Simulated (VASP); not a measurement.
# KLiNb4O12 (P4/mmm) in VASP: single point with PBE

Aim: the single point of KLiNb4O12 with PBE.

Everything below comes from runs of VASP 6.6.1. Logs are shortened: lines on timing, memory, paths and dates and some standing lists are left out, and cuts for length are marked.

**1. The cell of the first run**

It takes space group P4/mmm (No. 123, tetragonal). The conventional cell has a = 5.663 Å, b = 5.663 Å, c = 8.013 Å, α = 90.00°, β = 90.00°, γ = 90.00°. Within 3.7 Å of K (site symmetry 4/mmm) lie 12 O at 2.83 to 2.87 Å and 8 Nb at 3.48 Å. Li (site symmetry 4/mmm) has 12 O at 2.79 to 2.83 Å and 8 Nb at 3.46 Å within 3.7 Å. Nb (site symmetry 2mm) has 6 O at 1.99 to 2.02 Å within 2.6 Å. O (site symmetry m) has 2 Nb at 2.00 Å and 1 Li at 2.79 Å and 8 O at 2.80 to 2.87 Å and 1 K at 2.87 Å within 2.9 Å. Within 2.6 Å of O (site symmetry mmm) lie 2 Nb at 1.99 Å. O (site symmetry mmm) has 2 Nb at 2.02 Å within 2.7 Å.

**2. Single point, PBE**

File INCAR:

```
SYSTEM = KLiNb4O12
ALGO = Normal
EDIFF = 1E-6
ENCUT = 750
GGA = PE
GGA_COMPAT = .FALSE.
ISIF = 2
ISMEAR = 0
LASPH = .TRUE.
LCHARG = .TRUE.
LELF = .TRUE.
LREAL = .FALSE.
LVHAR = .TRUE.
LWAVE = .FALSE.
NBANDS = 83
NELM = 120
PREC = Accurate
SIGMA = 0.1
```

File KPOINTS:

```
k-points
0
G
  6 6 6
  0 0 0
```

File POSCAR:

```
KLiNb4O12
1.0
    5.6632665600      0.0000000000      0.0000000000
    0.0000000000      5.6632665600      0.0000000000
    0.0000000000      0.0000000000      8.0126066200
K Li Nb O
1 1 4 12
Direct
    0.0000000000      0.0000000000      0.0000000000
    0.5000000000      0.5000000000      0.5000000000
    0.0000000000      0.5000000000      0.7477785700
    0.0000000000      0.5000000000      0.2522214300
    0.5000000000      0.0000000000      0.2522214300
    0.5000000000      0.0000000000      0.7477785700
    0.2530913200      0.2530913200      0.2541410500
    0.2530913200      0.2530913200      0.7458589500
    0.7469086800      0.7469086800      0.7458589500
    0.7469086800      0.7469086800      0.2541410500
    0.7469086800      0.2530913200      0.7458589500
    0.7469086800      0.2530913200      0.2541410500
    0.2530913200      0.7469086800      0.7458589500
    0.2530913200      0.7469086800      0.2541410500
    0.0000000000      0.5000000000      0.5000000000
    0.0000000000      0.5000000000      0.0000000000
    0.5000000000      0.0000000000      0.5000000000
    0.5000000000      0.0000000000      0.0000000000
```

Potentials or basis: VASP PAW PBE potentials, release 64 (K_sv, Li_sv, Nb_sv, O).

Run with:

```bash
cat potpaw_PBE.64/K_sv/POTCAR potpaw_PBE.64/Li_sv/POTCAR potpaw_PBE.64/Nb_sv/POTCAR potpaw_PBE.64/O/POTCAR > POTCAR
mpirun -np 1 vasp_std > vasp.out
```

OUTCAR:

```text
SYSTEM = KLiNb4O12
   EDIFF = 1E-6
   ENCUT = 750
   GGA = PE
   ISIF = 2
   ISMEAR = 0
   LASPH = .TRUE.
   LREAL = .FALSE.
   NELM = 120
   PREC = Accurate

 ion  position               nearest neighbor table
   1  0.000  0.000  0.000-  16 2.83  18 2.83  16 2.83  18 2.83  11 2.87  12 2.87  13 2.87  14 2.87
                             7 2.87   8 2.87   9 2.87  10 2.87
   2  0.500  0.500  0.500-
   3  0.000  0.500  0.748-  15 1.99   9 2.00  11 2.00  13 2.00   8 2.00  16 2.02
   4  0.000  0.500  0.252-  15 1.99  10 2.00  12 2.00  14 2.00   7 2.00  16 2.02
   5  0.500  0.000  0.252-  17 1.99  10 2.00  12 2.00  14 2.00   7 2.00  18 2.02
   6  0.500  0.000  0.748-  17 1.99   9 2.00  11 2.00  13 2.00   8 2.00  18 2.02
   7  0.253  0.253  0.254-   4 2.00   5 2.00   1 2.87
   8  0.253  0.253  0.746-   3 2.00   6 2.00   1 2.87
   9  0.747  0.747  0.746-   3 2.00   6 2.00   1 2.87
  10  0.747  0.747  0.254-   4 2.00   5 2.00   1 2.87
  11  0.747  0.253  0.746-   3 2.00   6 2.00   1 2.87
  12  0.747  0.253  0.254-   4 2.00   5 2.00   1 2.87
  13  0.253  0.747  0.746-   3 2.00   6 2.00   1 2.87
  14  0.253  0.747  0.254-   4 2.00   5 2.00   1 2.87
  15  0.000  0.500  0.500-   3 1.99   4 1.99
  16  0.000  0.500  0.000-   3 2.02   4 2.02   1 2.83   1 2.83
  17  0.500  0.000  0.500-   5 1.99   6 1.99
  18  0.500  0.000  0.000-   5 2.02   6 2.02   1 2.83   1 2.83

  LATTYP: Found a simple tetragonal cell.
 ALAT       =     5.6632665600
 C/A-ratio  =     1.4148383332

  Lattice vectors:

 A1 = (   5.6632665600,   0.0000000000,   0.0000000000)
 A2 = (   0.0000000000,   5.6632665600,   0.0000000000)
 A3 = (   0.0000000000,   0.0000000000,   8.0126066200)

Analysis of symmetry for initial positions (statically):
=====================================================================
 Subroutine PRICEL returns:
 Original cell was already a primitive cell.

 Routine SETGRP: Setting up the symmetry group for a
 simple tetragonal supercell.

 Subroutine GETGRP returns: Found 16 space group operations
 (whereof 16 operations were pure point group operations)
 out of a pool of 16 trial point group operations.

The static configuration has the point symmetry D_4h.

Analysis of symmetry for dynamics (positions and initial velocities):
=====================================================================
 Subroutine PRICEL returns:
 Original cell was already a primitive cell.

 Routine SETGRP: Setting up the symmetry group for a
 simple tetragonal supercell.

 Subroutine GETGRP returns: Found 16 space group operations
 (whereof 16 operations were pure point group operations)
 out of a pool of 16 trial point group operations.

The dynamic configuration has the point symmetry D_4h.

 Subroutine INISYM returns: Found 16 space group operations
 (whereof 16 operations are pure point group operations),
 and found     1 'primitive' translations

----------------------------------------------------------------------------------------

                                     Primitive cell

  volume of cell :     256.9850

  direct lattice vectors                    reciprocal lattice vectors
     5.663266560  0.000000000  0.000000000     0.176576537  0.000000000  0.000000000
     0.000000000  5.663266560  0.000000000     0.000000000  0.176576537  0.000000000
     0.000000000  0.000000000  8.012606620     0.000000000  0.000000000  0.124803331

  length of vectors
     5.663266560  5.663266560  8.012606620     0.176576537  0.176576537  0.124803331

  position of ions in fractional coordinates (direct lattice)
     0.000000000  0.000000000  0.000000000
     0.500000000  0.500000000  0.500000000
     0.000000000  0.500000000  0.747778570
     0.000000000  0.500000000  0.252221430
     0.500000000  0.000000000  0.252221430
     0.500000000  0.000000000  0.747778570
[... 10 lines left out ...]
     0.500000000  0.000000000  0.500000000
     0.500000000  0.000000000  0.000000000

  ion indices of the primitive-cell ions
   primitive index   ion index
                 1           1
                 2           2
                 3           3
                 4           4
                 5           5
                 6           6
[... 10 lines left out ...]
                17          17
                18          18

----------------------------------------------------------------------------------------

 KPOINTS: k-points

Automatic generation of k-mesh.
 Grid dimensions read from file:
 generate k-points for:    6    6    6

 Generating k-lattice:

  Cartesian coordinates                     Fractional coordinates (reciprocal lattice)
     0.029429423  0.000000000  0.000000000     0.166666667  0.000000000  0.000000000
     0.000000000  0.029429423  0.000000000     0.000000000  0.166666667  0.000000000
     0.000000000  0.000000000  0.020800555     0.000000000  0.000000000  0.166666667

  Length of vectors
     0.029429423  0.029429423  0.020800555

  Shift w.r.t. Gamma in fractional coordinates (k-lattice)
     0.000000000  0.000000000  0.000000000

 Subroutine IBZKPT returns following result:
 ===========================================

 Found     40 irreducible k-points:

 Following reciprocal coordinates:
            Coordinates               Weight
  0.000000  0.000000  0.000000      1.000000
  0.166667  0.000000  0.000000      4.000000
  0.333333  0.000000  0.000000      4.000000
  0.500000  0.000000  0.000000      2.000000
  0.166667  0.166667  0.000000      4.000000
  0.333333  0.166667  0.000000      8.000000
[... 16 lines left out ...]
  0.333333  0.000000  0.333333      8.000000
  0.500000  0.000000  0.333333      4.000000
 [... further k-points ...]
   k-points           NKPTS =     40   k-points in BZ     NKDIM =     40   number of bands    NBANDS=     83
   number of dos      NEDOS =    301   number of ions     NIONS =     18
   total plane-waves  NPLWV = 209952
   dimension x,y,z NGX =    54 NGY =   54 NGZ =   72
   dimension x,y,z NGXF=   108 NGYF=  108 NGZF=  144
   ions per type =               1   1   4  12
   NGX,Y,Z   is equivalent  to a cutoff of  15.85, 15.85, 14.94 a.u.
   NGXF,Y,Z  is equivalent  to a cutoff of  31.70, 31.70, 29.88 a.u.
 SYSTEM =  KLiNb4O12
   PREC   = accura    normal or accurate (medium, high low for compatibility)
   ISTART =      0    job   : 0-new  1-cont  2-samecut
   ICHARG =      2    charge: 1-file 2-atom 10-const
   ISPIN  =      1    spin polarized calculation?
   LNONCOLLINEAR =      F non collinear calculations
   LSORBIT =      F    spin-orbit coupling
   LASPH  =      T    aspherical Exc in radial PAW
   ENCUT  =  750.0 eV  55.12 Ry    7.42 a.u.  12.65 12.65 17.89*2*pi/ulx,y,z
   NELM   =    120;   NELMIN=  2; NELMDL= -5     # of ELM steps
   EDIFF  = 0.1E-05   stopping-criterion for ELM
   LREAL  =      F    real-space projection
[... 7 lines left out ...]
   TEBEG  =    0.0;   TEEND  =   0.0 temperature during run
   PSTRESS=    0.0 pullay stress
   NELECT =     136.0000    total number of electrons
   NUPDOWN=      -1.0000    fix difference up-down
   EMIN   =  10.00;   EMAX   =-10.00  energy-range for DOS
   EFERMI =   0.00;   METHOD = LEGACY
   ISMEAR =     0;   SIGMA  =   0.10  broadening in eV -4-tet -1-fermi 0-gaus
   EFERMI_NEDOS =   21; number of points for ismear=-14 and -15
   IALGO  =     38    algorithm
   IMIX   =      4    mixing-type and parameters
     AMIX     =   0.40;   BMIX     =  1.00
     AMIX_MAG =   1.60;   BMIX_MAG =  1.00
  volume/ion in A,a.u.               =      14.28        96.35
  Fermi-wavevector in a.u.,A,eV,Ry     =   1.324195  2.502365 23.857703  1.753492
  Thomas-Fermi vector in A             =   2.453747
   LORBIT       =      0    0 simple, 1 ext, 2 COOP (PROOUT), +10 PAW based schemes
   GGA     = PE    functional components
   LHFCALC =     F    Hartree Fock is set to
   AEXX    =    0.0000 exact exchange contribution
   IVDW    =     0    specifies the selected vdW correction
   LEPSILON=     F    determine dielectric tensor
   LRPA    =     F    only Hartree local field effects (RPA)
 non-spin polarized calculation
 Gauss-broadening in eV      SIGMA  =   0.10
  energy-cutoff  :      750.00
  volume of cell :      256.99
 maximum number of plane-waves:     12026
 NGX is ok and might be reduce to    54

 number of electron     135.9999996 magnetization

 Free energy of the ion-electron system (eV)
  ---------------------------------------------------
  ext. energy  EPLUGINS =         0.00000000
  ---------------------------------------------------
  free energy    TOTEN  =      -145.20885206 eV

  energy without entropy =     -145.14935967  energy(sigma->0) =     -145.17910586

 E-fermi :   1.7524     XC(G=0):  -9.5808

 val. band max:        1.7439617111   @ k =   0.1667   0.1667   0.5000
 cond. band min:       1.7536074575   @ k =   0.3333   0.0000   0.1667
 fundamental gap:      0.0096457464
 Fermi energy:         1.7523812192

 k-point     1 :       0.0000    0.0000    0.0000
  band No.  band energies     occupation
      1     -53.0592      2.00000
      2     -53.0569      2.00000
      3     -53.0547      2.00000
      4     -53.0524      2.00000
      5     -43.5362      2.00000
      6     -29.2266      2.00000
[... 72 lines left out ...]
     79       7.2318      0.00000
     80       7.2451      0.00000

 k-point     2 :       0.1667    0.0000    0.0000
  band No.  band energies     occupation
      1     -53.0589      2.00000
      2     -53.0566      2.00000
      3     -53.0550      2.00000
      4     -53.0527      2.00000
      5     -43.5362      2.00000
      6     -29.2259      2.00000
[... 72 lines left out ...]
     79       7.0173      0.00000
     80       7.1248      0.00000
[... 1741 lines left out ...]
     79       6.4516      0.00000
     80       6.5153      0.00000

 k-point    24 :       0.5000    0.0000    0.3333
  band No.  band energies     occupation
      1     -53.0564      2.00000
      2     -53.0564      2.00000
      3     -53.0552      2.00000
      4     -53.0552      2.00000
      5     -43.5362      2.00000
      6     -29.1897      2.00000
[... 72 lines left out ...]
     79       6.0983      0.00000
     80       6.1532      0.00000

 [... further k-points ...]

 [bands above 80 left out]

------------------------ aborting loop because EDIFF is reached ----------------------------------------

  FORCE on cell =-STRESS in cart. coord.  units (eV):
  Direction    XX          YY          ZZ          XY          YZ          ZX
  --------------------------------------------------------------------------------------
  -------------------------------------------------------------------------------------
  Total       -7.4462110     -7.4462110     -7.8891856      0.0000000      0.0000000      0.0000000
  in kB      -46.4235228    -46.4235228    -49.1852551      0.0000000      0.0000000      0.0000000
  external PRESSURE =     -47.3441003 kB  Pullay stress =       0.0000000 kB

 VOLUME and BASIS-vectors are now :
 -----------------------------------------------------------------------------
  energy-cutoff  :      750.00
  volume of cell :      256.99
      direct lattice vectors                 reciprocal lattice vectors
     5.663266560  0.000000000  0.000000000     0.176576537  0.000000000  0.000000000
     0.000000000  5.663266560  0.000000000     0.000000000  0.176576537  0.000000000
     0.000000000  0.000000000  8.012606620     0.000000000  0.000000000  0.124803331

 POSITION                                       TOTAL-FORCE (eV/Angst)
 -----------------------------------------------------------------------------------
      0.00000      0.00000      0.00000         0.000000      0.000000      0.000000
      2.83163      2.83163      4.00630         0.000000      0.000000      0.000000
      0.00000      2.83163      5.99166         0.000000      0.000000      0.116586
      0.00000      2.83163      2.02095         0.000000      0.000000     -0.116586
      2.83163      0.00000      2.02095        -0.000000      0.000000     -0.116586
      2.83163      0.00000      5.99166         0.000000      0.000000      0.116586
[... 10 lines left out ...]
      2.83163      0.00000      4.00630         0.000000      0.000000      0.000000
      2.83163      0.00000      0.00000         0.000000      0.000000      0.000000
 -----------------------------------------------------------------------------------
    total drift:                                0.000000      0.000000      0.000000

  FREE ENERGIE OF THE ION-ELECTRON SYSTEM (eV)
  ---------------------------------------------------
  free  energy   TOTEN  =      -145.2088520554 eV

  energy  without entropy=     -145.1493596708  energy(sigma->0) =     -145.17910586
```

It took 50 min on 1 thread of Oxide Virtual Turin-like, shared host; peak memory 1.2 GiB.

What came out:

```yaml
Free_energy: -145.2089 eV
Pressure: -4.7 GPa
Largest_force: 0.117 eV/Å
Band_gap_on_the_k_mesh: zero (bands 68 and 69 overlap by 0.42 eV)
```

Forces on the atoms (eV/Å):
```
K    0.000  0.000  0.000
Li   0.000  0.000  0.000
Nb   0.000  0.000  0.117
Nb   0.000  0.000 -0.117
Nb   0.000  0.000 -0.117
Nb   0.000  0.000  0.117
O   -0.064 -0.064  0.029
O   -0.064 -0.064 -0.029
O    0.064  0.064 -0.029
O    0.064  0.064  0.029
O    0.064 -0.064 -0.029
O    0.064 -0.064  0.029
O   -0.064  0.064 -0.029
O   -0.064  0.064  0.029
O    0.000  0.000  0.000
O    0.000  0.000  0.000
O    0.000  0.000  0.000
O    0.000  0.000  0.000
```

Levels at points of the mesh, in eV from the Fermi level:
| k point | band 64 | band 65 | band 66 | band 67 | band 68 | band 69 | band 70 | band 71 | band 72 | band 73 |
| --- | --- | --- | --- | --- | --- | --- | --- | --- | --- | --- |
| (0.00, 0.00, 0.00) | -0.59 | -0.59 | 0.17 | 0.18 | 0.19 | 0.19 | 1.90 | 1.90 | 1.90 | 1.97 |
| (0.50, 0.00, 0.00) | -0.49 | -0.49 | -0.46 | -0.42 | -0.17 | -0.17 | 3.17 | 3.22 | 3.27 | 3.34 |
| (0.50, 0.50, 0.00) | -0.68 | -0.66 | -0.66 | -0.65 | 0.16 | 0.18 | 1.96 | 1.99 | 4.31 | 4.35 |
| (0.00, 0.00, 0.50) | -0.33 | -0.33 | -0.29 | -0.29 | 0.17 | 0.17 | 1.93 | 1.94 | 3.20 | 3.20 |
| (0.50, 0.00, 0.50) | -0.48 | -0.47 | -0.46 | -0.44 | -0.24 | -0.23 | 3.78 | 3.80 | 3.84 | 3.84 |
| (0.50, 0.50, 0.50) | -1.14 | -1.14 | -0.41 | -0.38 | -0.22 | -0.19 | 3.23 | 3.24 | 3.28 | 3.33 |

Caveat: the cell stands under tension.
